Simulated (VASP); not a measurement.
# AlN in VASP: a series of runs

AlN is run at these levels: PBEsol, r2SCAN; tasks: single point.

Everything below comes from runs of VASP 6.6.1. Logs are shortened: lines on timing, memory, paths and dates and some standing lists are left out, and cuts for length are marked.

### Step 1. The cell of the first run

The cell holds a slab with vacuum, 2 atoms: a = 3.051 Å, b = 3.051 Å, c = 15.000 Å, α = 90.00°, β = 90.00°, γ = 120.00°.

### Step 2. Single point, PBEsol

INCAR

```
SYSTEM = AlN
ALGO = Normal
EDIFF = 1E-6
ENCUT = 520
GGA = PS
GGA_COMPAT = .False.
ISIF = 2
ISMEAR = -1
LASPH = .True.
LCHARG = .False.
LREAL = .False.
LWAVE = .False.
NBANDS = 11
NELM = 120
NELMDL = -8
PREC = Accurate
SIGMA = 0.05
```

KPOINTS

```
k-points
0
Gamma
  9 9 1
  0 0 0
```

POSCAR

```
AlN
1.0
    3.0514381004      0.0000000000      0.0000000000
   -1.5257190502      2.6426229130      0.0000000000
    0.0000000000      0.0000000000     15.0000000000
Al N
1 1
Direct
    0.3333330000      0.6666670000      0.5000000000
    0.6666670000      0.3333330000      0.5000000000
```

Potentials or basis: VASP PAW PBE potentials, release 64 (Al, N).

Command:

```console
$ cat potpaw_PBE.64/Al/POTCAR potpaw_PBE.64/N/POTCAR > POTCAR
$ mpirun -np 1 vasp_std > vasp.out
```

OUTCAR:

```text
SYSTEM = AlN
   EDIFF = 1E-6
   ENCUT = 520
   GGA = PS
   ISIF = 2
   ISMEAR = -1
   LASPH = .True.
   LREAL = .False.
   NELM = 120
   NELMDL = -8
   PREC = Accurate

 ion  position               nearest neighbor table
   1  0.333  0.667  0.500-   2 1.76   2 1.76   2 1.76
   2  0.667  0.333  0.500-   1 1.76   1 1.76   1 1.76

  LATTYP: Found a hexagonal cell.
 ALAT       =     3.0514381004
 C/A-ratio  =     4.9157149863

  Lattice vectors:

 A1 = (   3.0514381004,   0.0000000000,   0.0000000000)
 A2 = (  -1.5257190502,   2.6426229130,   0.0000000000)
 A3 = (   0.0000000000,   0.0000000000,  15.0000000000)

Analysis of symmetry for initial positions (statically):
=====================================================================
 Subroutine PRICEL returns:
 Original cell was already a primitive cell.

 Routine SETGRP: Setting up the symmetry group for a
 hexagonal supercell.

 Subroutine GETGRP returns: Found 12 space group operations
 (whereof 12 operations were pure point group operations)
 out of a pool of 24 trial point group operations.

The static configuration has the point symmetry D_3h.

Analysis of symmetry for dynamics (positions and initial velocities):
=====================================================================
 Subroutine PRICEL returns:
 Original cell was already a primitive cell.

 Routine SETGRP: Setting up the symmetry group for a
 hexagonal supercell.

 Subroutine GETGRP returns: Found 12 space group operations
 (whereof 12 operations were pure point group operations)
 out of a pool of 24 trial point group operations.

The dynamic configuration has the point symmetry D_3h.

 Subroutine INISYM returns: Found 12 space group operations
 (whereof 12 operations are pure point group operations),
 and found     1 'primitive' translations

----------------------------------------------------------------------------------------

                                     Primitive cell

  volume of cell :     120.9570

  direct lattice vectors                    reciprocal lattice vectors
     3.051438100  0.000000000  0.000000000     0.327714332  0.189205958  0.000000000
    -1.525719050  2.642622913  0.000000000     0.000000000  0.378411916  0.000000000
     0.000000000  0.000000000 15.000000000     0.000000000  0.000000000  0.066666667

  length of vectors
     3.051438100  3.051438100 15.000000000     0.378411916  0.378411916  0.066666667

[... 73 lines left out ...]
   ISIF   =      2    stress and relaxation
   ISYM   =      2    0-nonsym 1-usesym 2-fastsym
   POTIM  = 0.5000    time-step for ionic-motion
   TEBEG  =    0.0;   TEEND  =   0.0 temperature during run
   PSTRESS=    0.0 pullay stress
   NELECT =       8.0000    total number of electrons
   NUPDOWN=      -1.0000    fix difference up-down
   EMIN   =  10.00;   EMAX   =-10.00  energy-range for DOS
   EFERMI =   0.00;   METHOD = LEGACY
   ISMEAR =    -1;   SIGMA  =   0.05  broadening in eV -4-tet -1-fermi 0-gaus
   EFERMI_NEDOS =   21; number of points for ismear=-14 and -15
   IALGO  =     38    algorithm
   IMIX   =      4    mixing-type and parameters
     AMIX     =   0.40;   BMIX     =  1.00
     AMIX_MAG =   1.60;   BMIX_MAG =  1.00
  volume/ion in A,a.u.               =      60.48       408.13
  Fermi-wavevector in a.u.,A,eV,Ry     =   0.662056  1.251104  5.963674  0.438318
  Thomas-Fermi vector in A             =   1.735007
   LORBIT       =      0    0 simple, 1 ext, 2 COOP (PROOUT), +10 PAW based schemes
   GGA     = PS    functional components
   LHFCALC =     F    Hartree Fock is set to
   AEXX    =    0.0000 exact exchange contribution
   IVDW    =     0    specifies the selected vdW correction
   LEPSILON=     F    determine dielectric tensor
   LRPA    =     F    only Hartree local field effects (RPA)
 non-spin polarized calculation
  energy-cutoff  :      520.00
  volume of cell :      120.96
 maximum number of plane-waves:      3275
 NGX is ok and might be reduce to    24
   NGX = 11   NGY = 11   NGZ = 55

 number of electron       7.9999997 magnetization

 Free energy of the ion-electron system (eV)
  ---------------------------------------------------
  ext. energy  EPLUGINS =         0.00000000
  ---------------------------------------------------
  free energy    TOTEN  =       -14.40439378 eV

  energy without entropy =      -14.40439378  energy(sigma->0) =      -14.40439378

 E-fermi :  -2.3935     XC(G=0):  -2.7989

 val. band max:       -3.4876734063   @ k =   0.3333   0.3333   0.0000
 cond. band min:      -0.3388504466   @ k =   0.0000   0.0000   0.0000
 fundamental gap:      3.1488229597
 Fermi energy:        -2.3935033594

 k-point     1 :       0.0000    0.0000    0.0000
  band No.  band energies     occupation
      1     -17.3069      2.00000
      2      -5.9085      2.00000
      3      -4.1024      2.00000
      4      -4.1024      2.00000
      5      -0.3389      0.00000
      6       1.6482      0.00000
      7       2.0437      0.00000
      8       3.6793      0.00000
      9       3.8269      0.00000
     10       6.3613      0.00000
     11       6.6887      0.00000
[... 141 lines left out ...]
 k-point    12 :       0.3333    0.3333    0.0000
  band No.  band energies     occupation
      1     -15.5322      2.00000
      2      -7.2682      2.00000
      3      -7.2227      2.00000
      4      -3.4877      2.00000
      5       2.8380      0.00000
      6       4.9289      0.00000
      7       5.0651      0.00000
      8       5.9939      0.00000
      9       7.6063      0.00000
     10       8.5428      0.00000
     11       8.8722      0.00000

------------------------ aborting loop because EDIFF is reached ----------------------------------------

  FORCE on cell =-STRESS in cart. coord.  units (eV):
  Direction    XX          YY          ZZ          XY          YZ          ZX
  --------------------------------------------------------------------------------------
  -------------------------------------------------------------------------------------
  Total        2.4425430      2.4425430     -0.0119761      0.0000000      0.0000000      0.0000000
  in kB       32.3535380     32.3535380     -0.1586335      0.0000000      0.0000000      0.0000000
  external PRESSURE =      21.5161475 kB  Pullay stress =       0.0000000 kB

 VOLUME and BASIS-vectors are now :
 -----------------------------------------------------------------------------
  energy-cutoff  :      520.00
  volume of cell :      120.96
      direct lattice vectors                 reciprocal lattice vectors
     3.051438100  0.000000000  0.000000000     0.327714332  0.189205958  0.000000000
    -1.525719050  2.642622913  0.000000000     0.000000000  0.378411916  0.000000000
     0.000000000  0.000000000 15.000000000     0.000000000  0.000000000  0.066666667

 POSITION                                       TOTAL-FORCE (eV/Angst)
 -----------------------------------------------------------------------------------
     -0.00000      1.76175      7.50000        -0.000000      0.000000      0.000000
      1.52572      0.88087      7.50000         0.000000     -0.000000      0.000000
 -----------------------------------------------------------------------------------
    total drift:                               -0.001279      0.000739      0.000000

  FREE ENERGIE OF THE ION-ELECTRON SYSTEM (eV)
  ---------------------------------------------------
  free  energy   TOTEN  =       -14.4043937800 eV

  energy  without entropy=      -14.4043937799  energy(sigma->0) =      -14.40439378
```

OSZICAR:

```text
N       E                     dE             d eps       ncg     rms          rms(c)
DAV:   1     0.502786909283E+02    0.50279E+02   -0.30149E+03   264   0.506E+02
DAV:   2    -0.101746256551E+02   -0.60453E+02   -0.55058E+02   360   0.118E+02
DAV:   3    -0.183145389787E+02   -0.81399E+01   -0.81130E+01   339   0.532E+01
[... 15 lines left out ...]
DAV:  19    -0.144043556898E+02   -0.17106E-03   -0.80446E-05   304   0.384E-02    0.104E-02
DAV:  20    -0.144043767924E+02   -0.21103E-04   -0.28793E-06   318   0.102E-02    0.422E-03
DAV:  21    -0.144043914953E+02   -0.14703E-04   -0.35929E-06   291   0.839E-03    0.906E-04
DAV:  22    -0.144043928964E+02   -0.14011E-05   -0.23677E-07   318   0.267E-03    0.241E-04
DAV:  23    -0.144043937800E+02   -0.88358E-06   -0.57058E-08   275   0.853E-04
   1 F= -.14404394E+02 E0= -.14404394E+02  d E =-.219472E-10
```

Wall time 41 s (1 thread of Intel Xeon 8259CL, shared host); peak memory 0.24 GiB.

What came out:

| Property | Result |
| --- | --- |
| Free energy | -14.4044 eV |
| Band gap on the k mesh | 3.15 eV (least direct gap 3.76 eV) |

Levels at points of the mesh, in eV from the valence-band top:
| k point | band 1 | band 2 | band 3 | band 4 | band 5 | band 6 | band 7 | band 8 | band 9 |
| --- | --- | --- | --- | --- | --- | --- | --- | --- | --- |
| (0.00, 0.00, 0.00) | -13.82 | -2.42 | -0.61 | -0.61 | 3.15 | 5.14 | 5.53 | 7.17 | 7.31 |

Caveat: the PAW data sets were made with another functional, which shifts forces and pressure a little.

### Step 3. Single point, r2SCAN

POSCAR

```
AlN
1.0
    3.0514380000      0.0000000000      0.0000000000
   -1.5257190000      2.6426230000      0.0000000000
    0.0000000000      0.0000000000     15.0000000000
Al N
1 1
Direct
    0.3333330000      0.6666670000      0.5000000000
    0.6666670000      0.3333330000      0.5000000000
```

INCAR.step1

```
SYSTEM = AlN
ALGO = Normal
EDIFF = 1E-5
ENCUT = 580
GGA = PE
GGA_COMPAT = .FALSE.
ISMEAR = -1
LASPH = .TRUE.
LCHARG = .FALSE.
LREAL = .FALSE.
LWAVE = .TRUE.
NBANDS = 11
NELM = 120
NELMDL = -8
PREC = Accurate
SIGMA = 0.05
```

INCAR.step2

```
SYSTEM = AlN
ALGO = Normal
EDIFF = 1E-6
ENCUT = 580
GGA_COMPAT = .FALSE.
ISIF = 2
ISMEAR = -1
ISTART = 1
LASPH = .TRUE.
LCHARG = .FALSE.
LMIXTAU = .TRUE.
LREAL = .FALSE.
LWAVE = .FALSE.
METAGGA = R2SCAN
NBANDS = 11
NELM = 120
PREC = Accurate
SIGMA = 0.05
```

KPOINTS

```
k-points
0
G
  6 6 1
  0 0 0
```

Potentials or basis: VASP PAW PBE potentials, release 64 (Al, N).

Command:

```console
$ cat potpaw_PBE.64/Al/POTCAR potpaw_PBE.64/N/POTCAR > POTCAR
$ cp INCAR.step1 INCAR
$ mpirun -np 1 vasp_std > vasp.out
$ cp INCAR.step2 INCAR
$ mpirun -np 1 vasp_std > vasp.out
```

Run time: 98 s. Hardware: 1 thread of Intel Xeon 8259CL, shared host; peak memory 0.26 GiB.

It converged, with:

```yaml
Free_energy: -17.9966 eV
Band_gap_on_the_k_mesh: 3.61 eV (least direct gap 4.24 eV)
```

Levels at points of the mesh, in eV from the valence-band top:
```csv
k point,band 1,band 2,band 3,band 4,band 5,band 6,band 7,band 8,band 9
"(0.00, 0.00, 0.00)",-14.64,-2.43,-0.63,-0.63,3.61,5.55,5.82,7.64,7.72
"(0.50, 0.00, 0.00)",-13.13,-4.93,-1.38,-0.32,6.15,7.33,9.32,10.54,10.75
```

Caveat: the PAW data sets were made with another functional, which shifts forces and pressure a little.
